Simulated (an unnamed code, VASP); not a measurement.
## One calculation of PbF2, two programs

File INCAR:

```
PREC     = Accurate       # precision mode
ENCUT    = 520            # plane-wave cutoff, eV
EDIFF    = 1E-6           # SCF threshold, eV
ISMEAR   = -1             # smearing method
SIGMA    = 0.02           # smearing width, eV
LREAL    = F              # projectors in reciprocal space
LASPH    = T              # aspherical terms in the spheres
NELM     = 100            # most SCF steps
ALGO     = Normal         # electronic algorithm
ISIF     = 2              # what is computed and relaxed
LWAVE    = F              # write WAVECAR
LCHARG   = F              # write CHGCAR
GGA      = PE             # functional
NBANDS   = 21             # bands
```

KPOINTS

```
regular mesh
0
Gamma
  8 8 8
```

POSCAR

```
PbF2
1.0
    0.0000000000      2.9604388914      3.0942507293
    2.9604388914      0.0000000000      3.0942507293
    2.9604388914      2.9604388914      0.0000000000
Pb F
1 2
Direct
    0.0000000000      0.0000000000      0.0000000000
    0.2500000000      0.2500000000      0.2500000000
    0.7500000000      0.7500000000      0.7500000000
```

Input for the unnamed code:

```yaml
crystal:
  lattice:
    - [0.0, 2.9604388914, 3.0942507293]
    - [2.9604388914, 0.0, 3.0942507293]
    - [2.9604388914, 2.9604388914, 0.0]
  atoms:
    - { symbol: Pb, position: [0.0, 0.0, 0.0] }
    - { symbol: F, position: [0.25, 0.25, 0.25] }
    - { symbol: F, position: [0.75, 0.75, 0.75] }
kpoints:
  mp_grid: { grid: [8, 8, 8] }
  band_path:
    path:
      - [0.0, 0.0, 0.0]
      - [0.5, 0.0, 0.5]
      - [0.625, 0.25, 0.625]
      - [0.375, 0.375, 0.75]
      - [0.5, 0.5, 0.5]
      - [0.5, 0.25, 0.75]
      - [0.3125, 0.489583, -0.197917]
      - [0.0, 0.5, 0.5]
    npoints: 1
hamiltonian:
  xc: pbe
scf:
  occupations: { method: fermi_dirac, width: 0.02 }
  n_extra_bands: 4
output:
  forces: true
  stress: true
  eigenvalues: true
```

Change from the starting cell: uniaxial_z strain +4.5%.

Alike in both runs: task single point; functional PBE; k mesh 8 × 8 × 8; occupations fermi-dirac, width 0.02 eV; no spin polarisation.

|  | VASP | unnamed code |
| --- | --- | --- |
| version | VASP 6.6.1 | unnamed code |
| potentials or method | VASP PAW PBE potentials, release 64 (Pb_d, F) | plane waves, PAW |
| plane-wave cutoff (eV) | 520 | 420 |
| valence electrons in the cell | 28 | 28 |

The unnamed code gave:

| Property | Result |
| --- | --- |
| gap on the k mesh at the Fermi level (eV) | 4.31 |
| pressure (GPa) | -0.3 |
| traceless stress, the component that is largest in VASP (GPa) | -1.61 |

Problem. Estimate VASP's values.

Solution. gap on the k mesh at the Fermi level (eV): 4.30; pressure (GPa): -0.5; traceless stress, the component that is largest in VASP (GPa): -1.61.

Spin-orbit coupling is off throughout.

Time and hardware:

|  | unnamed code | VASP |
| --- | --- | --- |
| wall time | 1.1 s | not given |
| run on | 4 threads | 1 core |
| processor | Arm Neoverse V1 | Intel Xeon Platinum 8488C (Sapphire Rapids) |
| launch command | `dft run input.yaml --threads 4 --pin off --max-ram 3686MiB --backend cpu --events-out ev --progress --plain --runs-dir out` | `mpirun -np 1 vasp_std > vasp.out` |

Each run was timed once on a host shared with other jobs, which can slow it. A run may also have computed things that aren't shown. The unnamed code was a development build. These times show the scale of the cost.
